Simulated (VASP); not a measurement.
# Bi (P6_3/mmc) in VASP: single point with r2SCAN

Aim: the single point of Bi with r2SCAN.

Everything below comes from runs of VASP 6.6.1. Logs are shortened: lines on timing, memory, paths and dates and some standing lists are left out, and cuts for length are marked.

## (1) The cell of the first run

The structure is hexagonal, space group P6_3/mmc (No. 194). The conventional cell has a = 3.641 Å, b = 3.641 Å, c = 12.207 Å, α = 90.00°, β = 90.00°, γ = 120.00°. Within 4.8 Å of Bi (site symmetry -3m) lie 12 Bi at 3.64 to 3.71 Å. Bi (site symmetry -6m2) has 12 Bi at 3.64 to 3.71 Å within 4.8 Å.

This isn't the form of Bi at room conditions, which is rhombohedral.

## (2) Single point, r2SCAN (35.03 Å³/atom)

Contents of POSCAR:

```
Bi
1.0
    3.6406437309      0.0000000000      0.0000000000
   -1.8203218655      3.1528899571      0.0000000000
    0.0000000000      0.0000000000     12.2065582652
Bi
4
Direct
    0.0000000000      1.0000000000      0.0000000000
    0.0000000000      1.0000000000      0.5000000000
    0.3333333333      0.6666666667      0.2500000000
    0.6666666667      0.3333333333      0.7500000000
```

Contents of INCAR.step1:

```
SYSTEM = Bi
PREC = Accurate ; ENCUT = 520
ISMEAR = -1 ; SIGMA = 0.1
LREAL = .False. ; LASPH = .True.
NELM = 80 ; NBANDS = 38
GGA = PE ; ALGO = Normal
EDIFF = 1E-4 ; LWAVE = .True.
LCHARG = .False.
```

Contents of INCAR.step2:

```
SYSTEM = Bi
PREC = Accurate ; ENCUT = 520
EDIFF = 1E-7 ; ISMEAR = -1
SIGMA = 0.1 ; LREAL = .False.
LASPH = .True. ; NELM = 80
ALGO = Normal ; ISIF = 2
LWAVE = .False. ; LCHARG = .True.
METAGGA = R2SCAN ; LMIXTAU = .True.
LELF = .True. ; LVHAR = .True.
NBANDS = 38 ; ISTART = 1
```

Contents of KPOINTS:

```
regular mesh
0
Gamma
  12 12 3
  0 0 0
```

Potentials or basis: VASP PAW PBE potentials, release 64 (Bi_d).

The run is started by

```bash
$ cat potpaw_PBE.64/Bi_d/POTCAR > POTCAR
$ cp INCAR.step1 INCAR
$ mpirun -np 1 vasp_std > vasp.out
$ cp INCAR.step2 INCAR
$ mpirun -np 1 vasp_std > vasp.out
```

OUTCAR:

```text
SYSTEM = Bi
   PREC = Accurate
   ENCUT = 520
   EDIFF = 1E-7
   ISMEAR = -1
   LREAL = .False.
   LASPH = .True.
   NELM = 80
   ISIF = 2
   METAGGA = R2SCAN
   ISTART = 1

 ion  position               nearest neighbor table
   1  0.000  0.000  0.000-   3 3.71   4 3.71   4 3.71   3 3.71   4 3.71   3 3.71
   2  0.000  0.000  0.500-   3 3.71   4 3.71   4 3.71   3 3.71   4 3.71   3 3.71
   3  0.333  0.667  0.250-   1 3.71   2 3.71   1 3.71   2 3.71   1 3.71   2 3.71
   4  0.667  0.333  0.750-   1 3.71   2 3.71   1 3.71   2 3.71   1 3.71   2 3.71

  LATTYP: Found a hexagonal cell.
 ALAT       =     3.6406437309
 C/A-ratio  =     3.3528571229

  Lattice vectors:

 A1 = (   3.6406437309,   0.0000000000,   0.0000000000)
 A2 = (  -1.8203218655,   3.1528899571,   0.0000000000)
 A3 = (   0.0000000000,   0.0000000000,  12.2065582652)

Analysis of symmetry for initial positions (statically):
=====================================================================
 Subroutine PRICEL returns:
 Original cell was already a primitive cell.

 Routine SETGRP: Setting up the symmetry group for a
 hexagonal supercell.

 Subroutine GETGRP returns: Found 24 space group operations
 (whereof 12 operations were pure point group operations)
 out of a pool of 24 trial point group operations.

The static configuration has the point symmetry D_3d.
 The point group associated with its full space group is D_6h.

Analysis of symmetry for dynamics (positions and initial velocities):
=====================================================================
 Subroutine PRICEL returns:
 Original cell was already a primitive cell.

 Routine SETGRP: Setting up the symmetry group for a
 hexagonal supercell.

 Subroutine GETGRP returns: Found 24 space group operations
 (whereof 12 operations were pure point group operations)
 out of a pool of 24 trial point group operations.

The dynamic configuration has the point symmetry D_3d.
 The point group associated with its full space group is D_6h.

 Subroutine INISYM returns: Found 24 space group operations
 (whereof 12 operations are pure point group operations),
 and found     1 'primitive' translations

----------------------------------------------------------------------------------------

                                     Primitive cell
[... 85 lines left out ...]
 SYSTEM =  Bi
   PREC   = accura    normal or accurate (medium, high low for compatibility)
   ISTART =      1    job   : 0-new  1-cont  2-samecut
   ICHARG =      0    charge: 1-file 2-atom 10-const
   ISPIN  =      1    spin polarized calculation?
   LNONCOLLINEAR =      F non collinear calculations
   LSORBIT =      F    spin-orbit coupling
   LASPH  =      T    aspherical Exc in radial PAW
   ENCUT  =  520.0 eV  38.22 Ry    6.18 a.u.   6.77  6.77 22.70*2*pi/ulx,y,z
   NELM   =     80;   NELMIN=  2; NELMDL=  0     # of ELM steps
   EDIFF  = 0.1E-06   stopping-criterion for ELM
   LREAL  =      F    real-space projection
   EDIFFG = 0.1E-05   stopping-criterion for IOM
   NSW    =      0    number of steps for IOM
   IBRION =     -1    ionic relax: 0-MD 1-quasi-New 2-CG
   NFREE  =      0    steps in history (QN), initial steepest desc. (CG)
   ISIF   =      2    stress and relaxation
   ISYM   =      2    0-nonsym 1-usesym 2-fastsym
   POTIM  = 0.5000    time-step for ionic-motion
   TEBEG  =    0.0;   TEEND  =   0.0 temperature during run
   PSTRESS=    0.0 pullay stress
   NELECT =      60.0000    total number of electrons
   NUPDOWN=      -1.0000    fix difference up-down
   EMIN   =  10.00;   EMAX   =-10.00  energy-range for DOS
   EFERMI =   0.00;   METHOD = LEGACY
   ISMEAR =    -1;   SIGMA  =   0.10  broadening in eV -4-tet -1-fermi 0-gaus
   EFERMI_NEDOS =   21; number of points for ismear=-14 and -15
   IALGO  =     38    algorithm
   IMIX   =      4    mixing-type and parameters
     AMIX     =   0.40;   BMIX     =  1.00
     AMIX_MAG =   1.60;   BMIX_MAG =  1.00
  volume/ion in A,a.u.               =      35.03       236.38
  Fermi-wavevector in a.u.,A,eV,Ry     =   1.233953  2.331832 20.716764  1.522639
  Thomas-Fermi vector in A             =   2.368662
   LORBIT       =      0    0 simple, 1 ext, 2 COOP (PROOUT), +10 PAW based schemes
   METAGGA = R2SCAN    functional components
   LHFCALC =     F    Hartree Fock is set to
   AEXX    =    0.0000 exact exchange contribution
   IVDW    =     0    specifies the selected vdW correction
   LEPSILON=     F    determine dielectric tensor
   LRPA    =     F    only Hartree local field effects (RPA)
 non-spin polarized calculation
  energy-cutoff  :      520.00
  volume of cell :      140.11
 maximum number of plane-waves:      3789
 NGX is ok and might be reduce to    28

 number of electron      60.0000011 magnetization

 Free energy of the ion-electron system (eV)
  ---------------------------------------------------
  ext. energy  EPLUGINS =         0.00000000
  ---------------------------------------------------
  free energy    TOTEN  =      -232.71343065 eV

  energy without entropy =     -232.62430421  energy(sigma->0) =     -232.66886743

 E-fermi :   6.5220     XC(G=0): -10.4694

 val. band max:        6.5148718116   @ k =   0.4167  -0.0000   0.0000
 cond. band min:       6.5354876181   @ k =   0.2500   0.1667   0.3333
 fundamental gap:      0.0206158065
 Fermi energy:         6.5219547826

 k-point     1 :       0.0000    0.0000    0.0000
  band No.  band energies     occupation
      1     -17.2382      2.00000
      2     -17.2351      2.00000
      3     -17.2341      2.00000
      4     -17.2341      2.00000
      5     -17.2323      2.00000
      6     -17.2323      2.00000
[... 973 lines left out ...]
     37      12.2614      0.00000
     38      12.3604      0.00000

 [... further k-points ...]
[... 5 lines left out ...]
  --------------------------------------------------------------------------------------
  -------------------------------------------------------------------------------------
  Total       -4.5373407     -4.5373407     -3.9774139      0.0000000      0.0000000      0.0000000
  in kB      -51.8837973    -51.8837973    -45.4811197      0.0000000      0.0000000      0.0000000
  external PRESSURE =     -49.7495715 kB  Pullay stress =       0.0000000 kB

 VOLUME and BASIS-vectors are now :
 -----------------------------------------------------------------------------
  energy-cutoff  :      520.00
  volume of cell :      140.11
      direct lattice vectors                 reciprocal lattice vectors
     3.640643731  0.000000000  0.000000000     0.274676698  0.158584666  0.000000000
    -1.820321865  3.152889957  0.000000000     0.000000000  0.317169332  0.000000000
     0.000000000  0.000000000 12.206558265     0.000000000  0.000000000  0.081923174

 POSITION                                       TOTAL-FORCE (eV/Angst)
 -----------------------------------------------------------------------------------
      0.00000      0.00000      0.00000         0.000000      0.000000      0.000000
      0.00000      0.00000      6.10328         0.000000      0.000000      0.000000
     -0.00000      2.10193      3.05164         0.000000      0.000000     -0.000000
      1.82032      1.05096      9.15492        -0.000000     -0.000000     -0.000000
 -----------------------------------------------------------------------------------
    total drift:                                0.000000     -0.000000      0.000000

  FREE ENERGIE OF THE ION-ELECTRON SYSTEM (eV)
  ---------------------------------------------------
  free  energy   TOTEN  =      -232.7134306542 eV

  energy  without entropy=     -232.6243042050  energy(sigma->0) =     -232.66886743
```

It took 6.5 min on 1 thread of AMD EPYC 9R45 (Zen 5), shared host; peak memory 0.33 GiB.

What came out:

```
Free energy            : -232.7134 eV
Pressure               : -5.0 GPa
Band gap on the k mesh : zero (bands 30 and 31 overlap by 5.63 eV)
```

Caveat: the cell stands under tension; the PAW data sets were made with another functional, which shifts forces and pressure a little; spin-orbit coupling is left out, which moves the levels of the heavy elements.

The gap in the log of VASP goes by the Fermi energy; the results here count the filled bands.